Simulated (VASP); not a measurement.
# TiO2 (I4_1/amd) in VASP: notebook

The runs below take TiO2 through single point, with PBE.

Program: VASP 6.6.1. These are calculated values, not measurements. Logs are shortened: lines on timing, memory, paths and dates and some standing lists are left out, and cuts for length are marked.

### Step 1. The cell of the first run

The structure is tetragonal, space group I4_1/amd (No. 141). The conventional cell has a = 3.759 Å, b = 3.759 Å, c = 9.451 Å, α = 90.00°, β = 90.00°, γ = 90.00°. Ti (site symmetry -4m2) has 6 O at 1.92 to 1.97 Å within 2.5 Å. O (site symmetry 2mm) has 3 Ti at 1.92 to 1.97 Å and 2 O at 2.45 Å within 2.5 Å.

### Step 2. Single point, PBE

Input file INCAR:

```
SYSTEM = TiO2
  PREC = Accurate
  ENCUT = 520
  EDIFF = 1E-6
  ISMEAR = 0
  SIGMA = 0.01
  LREAL = .FALSE.
  LASPH = .TRUE.
  NELM = 100
  ALGO = Normal
  ISIF = 2
  LWAVE = .FALSE.
  LCHARG = .TRUE.
  GGA = PE
  LELF = .TRUE.
  LVHAR = .TRUE.
  NBANDS = 33
```

Input file KPOINTS:

```
regular mesh
0
G
  8 8 8
  0 0 0
```

Input file POSCAR:

```
TiO2
1.0
   -1.8794009597      1.8794009597      4.7253708500
    1.8794009597     -1.8794009597      4.7253708500
    1.8794009597      1.8794009597     -4.7253708500
Ti O
2 4
Direct
    0.0000000000      0.0000000000      0.0000000000
    0.7500000000      0.2500000000      0.5000000000
    0.2081000000      0.2081000000      0.0000000000
    0.9581000000      0.4581000000      0.5000000000
    0.5419000000      0.0419000000      0.5000000000
    0.7919000000      0.7919000000      0.0000000000
```

Potentials or basis: VASP PAW PBE potentials, release 64 (Ti_sv, O).

Started as:

```sh
$ cat potpaw_PBE.64/Ti_sv/POTCAR potpaw_PBE.64/O/POTCAR > POTCAR
$ mpirun -np 1 vasp_std > vasp.out
```

OUTCAR:

```text
SYSTEM = TiO2
   PREC = Accurate
   ENCUT = 520
   EDIFF = 1E-6
   ISMEAR = 0
   LREAL = .FALSE.
   LASPH = .TRUE.
   NELM = 100
   ISIF = 2
   GGA = PE

 ion  position               nearest neighbor table
   1  0.000  0.000  0.000-   4 1.92   5 1.92   5 1.92   4 1.92   3 1.97   6 1.97
   2  0.750  0.250  0.500-   3 1.92   6 1.92   6 1.92   3 1.92   4 1.97   5 1.97
   3  0.208  0.208  0.000-   2 1.92   2 1.92   1 1.97
   4  0.958  0.458  0.500-   1 1.92   1 1.92   2 1.97
   5  0.542  0.042  0.500-   1 1.92   1 1.92   2 1.97
   6  0.792  0.792  0.000-   2 1.92   2 1.92   1 1.97

  LATTYP: Found a body centered tetragonal cell.
 ALAT       =     3.7588019194
 C/A-ratio  =     2.5142962845

  Lattice vectors:

 A1 = (  -1.8794009597,   1.8794009597,   4.7253708500)
 A2 = (   1.8794009597,  -1.8794009597,   4.7253708500)
 A3 = (   1.8794009597,   1.8794009597,  -4.7253708500)

Analysis of symmetry for initial positions (statically):
=====================================================================
 Subroutine PRICEL returns:
 Original cell was already a primitive cell.

 Routine SETGRP: Setting up the symmetry group for a
 body centered tetragonal supercell.

 Subroutine GETGRP returns: Found 16 space group operations
 (whereof  8 operations were pure point group operations)
 out of a pool of 16 trial point group operations.

The static configuration has the point symmetry D_2d.
 The point group associated with its full space group is D_4h.

Analysis of symmetry for dynamics (positions and initial velocities):
=====================================================================
 Subroutine PRICEL returns:
 Original cell was already a primitive cell.

 Routine SETGRP: Setting up the symmetry group for a
 body centered tetragonal supercell.

 Subroutine GETGRP returns: Found 16 space group operations
 (whereof  8 operations were pure point group operations)
 out of a pool of 16 trial point group operations.

The dynamic configuration has the point symmetry D_2d.
 The point group associated with its full space group is D_4h.

 Subroutine INISYM returns: Found 16 space group operations
 (whereof  8 operations are pure point group operations),
 and found     1 'primitive' translations

----------------------------------------------------------------------------------------

                                     Primitive cell

  volume of cell :      66.7628

  direct lattice vectors                    reciprocal lattice vectors
    -1.879400960  1.879400960  4.725370850     0.000000000  0.266042218  0.105811801
     1.879400960 -1.879400960  4.725370850     0.266042218  0.000000000  0.105811801
     1.879400960  1.879400960 -4.725370850     0.266042218  0.266042218  0.000000000

  length of vectors
     5.421570400  5.421570400  5.421570400     0.286312066  0.286312066  0.376240513

  position of ions in fractional coordinates (direct lattice)
     0.000000000  0.000000000  0.000000000
     0.750000000  0.250000000  0.500000000
     0.208100000  0.208100000  0.000000000
     0.958100000  0.458100000  0.500000000
     0.541900000  0.041900000  0.500000000
     0.791900000  0.791900000  0.000000000

  ion indices of the primitive-cell ions
   primitive index   ion index
                 1           1
                 2           2
                 3           3
                 4           4
                 5           5
                 6           6

----------------------------------------------------------------------------------------

 KPOINTS: regular mesh

Automatic generation of k-mesh.
 Grid dimensions read from file:
 generate k-points for:    8    8    8

 Generating k-lattice:

  Cartesian coordinates                     Fractional coordinates (reciprocal lattice)
     0.000000000  0.033255277  0.013226475     0.125000000  0.000000000  0.000000000
     0.033255277  0.000000000  0.013226475     0.000000000  0.125000000  0.000000000
     0.033255277  0.033255277  0.000000000     0.000000000  0.000000000  0.125000000

  Length of vectors
     0.035789008  0.035789008  0.047030064

  Shift w.r.t. Gamma in fractional coordinates (k-lattice)
     0.000000000  0.000000000  0.000000000

 Subroutine IBZKPT returns following result:
 ===========================================

 Found     59 irreducible k-points:

 Following reciprocal coordinates:
            Coordinates               Weight
  0.000000  0.000000  0.000000      1.000000
  0.125000 -0.000000  0.000000      8.000000
  0.250000 -0.000000  0.000000      8.000000
  0.375000 -0.000000  0.000000      8.000000
  0.500000 -0.000000  0.000000      4.000000
  0.125000  0.125000  0.000000      8.000000
[... 16 lines left out ...]
  0.250000  0.125000  0.125000     16.000000
  0.375000  0.125000  0.125000      8.000000
 [... further k-points ...]
   k-points           NKPTS =     59   k-points in BZ     NKDIM =     59   number of bands    NBANDS=     33
[... 39 lines left out ...]
  Fermi-wavevector in a.u.,A,eV,Ry     =   1.466595  2.771463 29.264799  2.150902
  Thomas-Fermi vector in A             =   2.582314
   LORBIT       =      0    0 simple, 1 ext, 2 COOP (PROOUT), +10 PAW based schemes
   GGA     = PE    functional components
   LHFCALC =     F    Hartree Fock is set to
   AEXX    =    0.0000 exact exchange contribution
   IVDW    =     0    specifies the selected vdW correction
   LEPSILON=     F    determine dielectric tensor
   LRPA    =     F    only Hartree local field effects (RPA)
 non-spin polarized calculation
 Gauss-broadening in eV      SIGMA  =   0.01
  energy-cutoff  :      520.00
  volume of cell :       66.76
 maximum number of plane-waves:      1818
   NGX = 21   NGY = 21   NGZ = 21

 number of electron      47.9999993 magnetization

 Free energy of the ion-electron system (eV)
  ---------------------------------------------------
  ext. energy  EPLUGINS =         0.00000000
  ---------------------------------------------------
  free energy    TOTEN  =       -53.75351051 eV

  energy without entropy =      -53.75351051  energy(sigma->0) =      -53.75351051

 E-fermi :   3.7444     XC(G=0): -10.8404

 val. band max:        3.5463595786   @ k =  -0.3750   0.3750   0.0000
 cond. band min:       5.7335244590   @ k =   0.0000   0.0000   0.0000
 fundamental gap:      2.1871648804
 Fermi energy:         3.7444243684

 k-point     1 :       0.0000    0.0000    0.0000
  band No.  band energies     occupation
      1     -52.7264      2.00000
      2     -52.6597      2.00000
      3     -29.2252      2.00000
      4     -28.9646      2.00000
      5     -28.9646      2.00000
      6     -28.8868      2.00000
[... 25 lines left out ...]
     32       9.0613      0.00000
     33       9.0842      0.00000

 k-point     2 :       0.1250   -0.0000    0.0000
  band No.  band energies     occupation
      1     -52.7242      2.00000
      2     -52.6612      2.00000
      3     -29.2206      2.00000
      4     -28.9864      2.00000
      5     -28.9662      2.00000
      6     -28.8956      2.00000
[... 25 lines left out ...]
     32       9.1966      0.00000
     33       9.4957      0.00000

 k-point     3 :       0.2500   -0.0000    0.0000
  band No.  band energies     occupation
      1     -52.7182      2.00000
      2     -52.6654      2.00000
      3     -29.2099      2.00000
      4     -29.0365      2.00000
      5     -28.9696      2.00000
      6     -28.9134      2.00000
[... 25 lines left out ...]
     32       9.5747      0.00000
     33      10.0048      0.00000

 k-point     4 :       0.3750   -0.0000    0.0000
  band No.  band energies     occupation
      1     -52.7109      2.00000
      2     -52.6709      2.00000
      3     -29.1992      2.00000
      4     -29.0865      2.00000
      5     -28.9726      2.00000
      6     -28.9244      2.00000
[... 673 lines left out ...]
     32      10.3871      0.00000
     33      10.7530      0.00000

 k-point    23 :       0.2500    0.1250    0.1250
  band No.  band energies     occupation
      1     -52.7051      2.00000
      2     -52.6743      2.00000
      3     -29.1991      2.00000
      4     -29.1103      2.00000
      5     -29.0105      2.00000
      6     -28.9619      2.00000
[... 25 lines left out ...]
     32      10.4532      0.00000
     33      10.9595      0.00000

 k-point    24 :       0.3750    0.1250    0.1250
  band No.  band energies     occupation
      1     -52.7011      2.00000
      2     -52.6775      2.00000
      3     -29.1934      2.00000
      4     -29.1308      2.00000
      5     -29.0125      2.00000
      6     -28.9686      2.00000
[... 25 lines left out ...]
     32      10.4352      0.00000
     33      11.0127      0.00000

 [... further k-points ...]

------------------------ aborting loop because EDIFF is reached ----------------------------------------

  FORCE on cell =-STRESS in cart. coord.  units (eV):
  Direction    XX          YY          ZZ          XY          YZ          ZX
  --------------------------------------------------------------------------------------
  -------------------------------------------------------------------------------------
  Total        4.2417125      4.2417125      4.9461282      0.0000000      0.0000000      0.0000000
  in kB      101.7927946    101.7927946    118.6973904      0.0000000      0.0000000      0.0000000
  external PRESSURE =     107.4276599 kB  Pullay stress =       0.0000000 kB

 VOLUME and BASIS-vectors are now :
 -----------------------------------------------------------------------------
  energy-cutoff  :      520.00
  volume of cell :       66.76
      direct lattice vectors                 reciprocal lattice vectors
    -1.879400960  1.879400960  4.725370850     0.000000000  0.266042218  0.105811801
     1.879400960 -1.879400960  4.725370850     0.266042218  0.000000000  0.105811801
     1.879400960  1.879400960 -4.725370850     0.266042218  0.266042218  0.000000000

 POSITION                                       TOTAL-FORCE (eV/Angst)
 -----------------------------------------------------------------------------------
      0.00000      0.00000      0.00000         0.000000      0.000000      0.000000
     -0.00000      1.87940      2.36269         0.000000      0.000000      0.000000
      0.00000      0.00000      1.96670         0.000000     -0.000000      0.250413
      0.00000      1.87940      4.32938        -0.000000      0.000000      0.250413
     -0.00000      1.87940      0.39599        -0.000000      0.000000     -0.250413
      0.00000      0.00000      7.48404         0.000000     -0.000000     -0.250413
 -----------------------------------------------------------------------------------
    total drift:                                0.000000      0.000000     -0.000000

  FREE ENERGIE OF THE ION-ELECTRON SYSTEM (eV)
  ---------------------------------------------------
  free  energy   TOTEN  =       -53.7535105054 eV

  energy  without entropy=      -53.7535105054  energy(sigma->0) =      -53.75351051
```

Wall time 4.9 min (1 thread of Intel Xeon 6975P-C (Granite Rapids), shared host); peak memory 0.29 GiB.

What came out:

| Property | Result |
| --- | --- |
| Free energy | -53.7535 eV |
| Pressure | 10.7 GPa |
| Largest force | 0.250 eV/Å |
| Band gap on the k mesh | 2.19 eV (least direct gap 2.49 eV) |

Forces on the atoms (eV/Å):
```
Ti   0.000  0.000  0.000
Ti   0.000  0.000  0.000
O    0.000  0.000  0.250
O    0.000  0.000  0.250
O    0.000  0.000 -0.250
O    0.000  0.000 -0.250
```

Levels at points of the mesh, in eV from the valence-band top:
| k point | band 21 | band 22 | band 23 | band 24 | band 25 | band 26 | band 27 | band 28 |
| --- | --- | --- | --- | --- | --- | --- | --- | --- |
| (0.00, 0.00, 0.00) | -0.70 | -0.70 | -0.45 | -0.45 | 2.19 | 2.96 | 4.14 | 4.14 |
| (0.50, 0.00, 0.00) | -1.96 | -0.95 | -0.77 | -0.60 | 3.35 | 3.68 | 3.69 | 3.80 |
| (0.50, 0.50, 0.00) | -2.06 | -2.06 | 0.00 | 0.00 | 3.47 | 3.47 | 3.96 | 3.96 |
| (0.50, 0.50, 0.50) | -1.22 | -1.22 | -0.07 | -0.07 | 2.56 | 2.56 | 3.91 | 3.91 |

Caveat: the cell stands under pressure.

### Step 3. Single point, PBE

This run uses another cell than the first one, of 11.58 Å³/atom.

Input file INCAR:

```
SYSTEM = TiO2
PREC = Accurate
ENCUT = 520
EDIFF = 1E-6
ISMEAR = 0
SIGMA = 0.01
LREAL = .False.
LASPH = .True.
NELM = 80
ALGO = Normal
ISIF = 2
LWAVE = .False.
LCHARG = .False.
GGA = PE
NBANDS = 33
```

Input file KPOINTS:

```
regular mesh
0
Gamma
  8 8 8
  0 0 0
```

POSCAR: that of step 2 with these lines changed.

```diff
@@ -2,5 +2,5 @@
 1.0
-   -1.8794009597      1.8794009597      4.7253708500
-    1.8794009597     -1.8794009597      4.7253708500
-    1.8794009597      1.8794009597     -4.7253708500
+   -1.9046308288      1.9046308288      4.7888062162
+    1.9046308288     -1.9046308288      4.7888062162
+    1.9046308288      1.9046308288     -4.7888062162
 Ti O
```

Potentials or basis: VASP PAW PBE potentials, release 64 (Ti_sv, O).

Started as:

```sh
$ cat potpaw_PBE.64/Ti_sv/POTCAR potpaw_PBE.64/O/POTCAR > POTCAR
$ mpirun -np 1 vasp_std > vasp.out
```

Wall time 5.5 min (1 thread of Intel Xeon 6975P-C (Granite Rapids), shared host); peak memory 0.31 GiB.

Results (log left out):

```
Free energy            : -53.8589 eV
Pressure               : 1.5 GPa
Largest force          : 0.008 eV/Å
Band gap on the k mesh : 2.09 eV (least direct gap 2.39 eV)
```

Forces on the atoms (eV/Å):
```
Ti   0.000  0.000  0.000
Ti   0.000  0.000  0.000
O    0.000  0.000  0.008
O    0.000  0.000  0.008
O    0.000  0.000 -0.008
O    0.000  0.000 -0.008
```

Stress tensor (GPa, compression positive):
```
1.13 0.00 0.00
0.00 1.13 0.00
0.00 0.00 2.22
```

Levels at points of the mesh, in eV from the valence-band top:
| k point | band 20 | band 21 | band 22 | band 23 | band 24 | band 25 | band 26 | band 27 | band 28 | band 29 |
| --- | --- | --- | --- | --- | --- | --- | --- | --- | --- | --- |
| (0.00, 0.00, 0.00) | -0.74 | -0.74 | -0.73 | -0.42 | -0.42 | 2.09 | 2.80 | 3.91 | 3.91 | 3.94 |
| (0.50, 0.00, 0.00) | -1.90 | -1.88 | -0.89 | -0.83 | -0.60 | 3.18 | 3.48 | 3.49 | 3.59 | 4.21 |
| (0.50, 0.50, 0.00) | -2.58 | -1.99 | -1.99 | 0.00 | 0.00 | 3.28 | 3.28 | 3.74 | 3.74 | 4.79 |
| (0.50, 0.50, 0.50) | -1.30 | -1.23 | -1.23 | -0.09 | -0.09 | 2.44 | 2.44 | 3.69 | 3.69 | 4.17 |

A k mesh can miss the band edges. Expect the measured gap to be larger: semilocal functionals such as PBE lack the derivative discontinuity.

### Step 4. Single point, PBE

This run uses another cell than the first one, of 11.81 Å³/atom.

Input file INCAR:

```
PREC = Accurate ; ENCUT = 520
EDIFF = 1E-6 ; ISMEAR = 0
SIGMA = 0.01 ; LREAL = False
LASPH = True ; NELM = 100
ALGO = Normal ; ISIF = 2
LWAVE = False ; LCHARG = False
GGA = PE ; NBANDS = 33
```

Input file KPOINTS:

```
Automatic mesh
0
Gamma
  8 8 8
```

POSCAR: that of step 3 with these lines changed.

```diff
@@ -2,5 +2,5 @@
 1.0
-   -1.9046308288      1.9046308288      4.7888062162
-    1.9046308288     -1.9046308288      4.7888062162
-    1.9046308288      1.9046308288     -4.7888062162
+   -1.9169989080      1.9169989080      4.8199032318
+    1.9169989080     -1.9169989080      4.8199032318
+    1.9169989080      1.9169989080     -4.8199032318
 Ti O
```

Started as:

```sh
$ cat potpaw_PBE.64/Ti_sv/POTCAR potpaw_PBE.64/O/POTCAR > POTCAR
$ mpirun -np 1 vasp_std > vasp.out
```

Run time: 5.8 min. Hardware: 1 thread of Intel Xeon 6975P-C (Granite Rapids), shared host; peak memory 0.31 GiB.

Results (log left out):

* Free energy: -53.8565 eV
* Pressure: -2.5 GPa
* Largest force: 0.101 eV/Å
* Band gap on the k mesh: 2.05 eV (least direct gap 2.35 eV)

Forces on the atoms (eV/Å):
```
Ti   0.000  0.000  0.000
Ti   0.000  0.000  0.000
O    0.000  0.000 -0.101
O    0.000  0.000 -0.101
O    0.000  0.000  0.101
O    0.000  0.000  0.101
```

Stress tensor (GPa, compression positive):
```
-2.75  0.00  0.00
 0.00 -2.75  0.00
 0.00  0.00 -1.91
```

Levels at points of the mesh, in eV from the valence-band top:
```tsv
k point	band 22	band 23	band 24	band 25	band 26	band 27
(0.00, 0.00, 0.00)	-0.73	-0.41	-0.41	2.05	2.73	3.80
(0.50, 0.00, 0.00)	-0.86	-0.85	-0.60	3.10	3.39	3.40
(0.50, 0.50, 0.00)	-1.96	-0.01	-0.01	3.19	3.19	3.64
(0.50, 0.50, 0.50)	-1.23	-0.10	-0.10	2.38	2.38	3.59
```

A k mesh can miss the band edges. As with any semilocal functional, this PBE gap is likely too small.

### Step 5. Single point, PBE

This run uses another cell than the first one, of 12.04 Å³/atom.

Input file INCAR:

```
PREC = Accurate ; ENCUT = 520
EDIFF = 1E-6 ; ISMEAR = 0
SIGMA = 0.01 ; LREAL = F
LASPH = T ; NELM = 100
ALGO = Normal ; ISIF = 2
LWAVE = F ; LCHARG = T
GGA = PE ; LELF = T
LVHAR = T ; NBANDS = 33
```

KPOINTS is that of step 4.

POSCAR: that of step 4 with these lines changed.

```diff
@@ -2,5 +2,5 @@
 1.0
-   -1.9169989080      1.9169989080      4.8199032318
-    1.9169989080     -1.9169989080      4.8199032318
-    1.9169989080      1.9169989080     -4.8199032318
+   -1.9292094213      1.9292094213      4.8506040801
+    1.9292094213     -1.9292094213      4.8506040801
+    1.9292094213      1.9292094213     -4.8506040801
 Ti O
```

Started as:

```sh
$ cat potpaw_PBE.64/Ti_sv/POTCAR potpaw_PBE.64/O/POTCAR > POTCAR
$ mpirun -np 1 vasp_std > vasp.out
```

Run time: 6.6 min. Hardware: 1 thread of Intel Xeon 6975P-C (Granite Rapids), shared host; peak memory 0.31 GiB.

Results (log left out):

```
Free energy            : -53.8222 eV
Pressure               : -6.0 GPa
Largest force          : 0.202 eV/Å
Band gap on the k mesh : 2.00 eV (least direct gap 2.30 eV)
```

Forces in eV/Å, atoms in the order of the input:
```
Ti   0.000  0.000  0.000
Ti   0.000  0.000  0.000
O    0.000  0.000 -0.202
O    0.000  0.000 -0.202
O    0.000  0.000  0.202
O    0.000  0.000  0.202
```

Stress tensor (GPa, compression positive):
```
-6.22  0.00  0.00
 0.00 -6.22  0.00
 0.00  0.00 -5.62
```

Levels at points of the mesh, in eV from the valence-band top:
```
           k point  band 22  band 23  band 24  band 25  band 26  band 27
(0.00, 0.00, 0.00)    -0.73    -0.39    -0.39     2.00     2.66     3.69
(0.50, 0.00, 0.00)    -0.88    -0.83    -0.60     3.02     3.30     3.31
(0.50, 0.50, 0.00)    -1.93    -0.01    -0.01     3.10     3.10     3.54
(0.50, 0.50, 0.50)    -1.23    -0.11    -0.11     2.32     2.32     3.49
```

Caveat: the cell stands under tension.

### Step 6. The runs side by side

| cell | gap on the mesh (eV) | pressure (GPa) | largest force (eV/Å) |
| --- | --- | --- | --- |
| a = 5.422 Å, angles 139.4, 139.4, 58.7°, 6 atoms | 2.19 | 10.7 | 0.25 |
| a = 5.494 Å, angles 139.4, 139.4, 58.7°, 6 atoms | 2.09 | 1.5 | 0.01 |
| a = 5.530 Å, angles 139.4, 139.4, 58.7°, 6 atoms | 2.05 | -2.5 | 0.10 |
| a = 5.565 Å, angles 139.4, 139.4, 58.7°, 6 atoms | 2.00 | -6.0 | 0.20 |

Alike in all rows: task single point; level PBE; potentials or basis VASP PAW PBE potentials, release 64 (Ti_sv, O); no spin polarisation; k mesh 8 × 8 × 8; cutoff (eV) 520; smearing gaussian 0.01 eV.

Caveats: the cell stands under pressure (at least some runs); the cell stands under tension (at least some runs).

Total energies depend on the potentials used, so only differences within one code and one set of settings carry meaning.
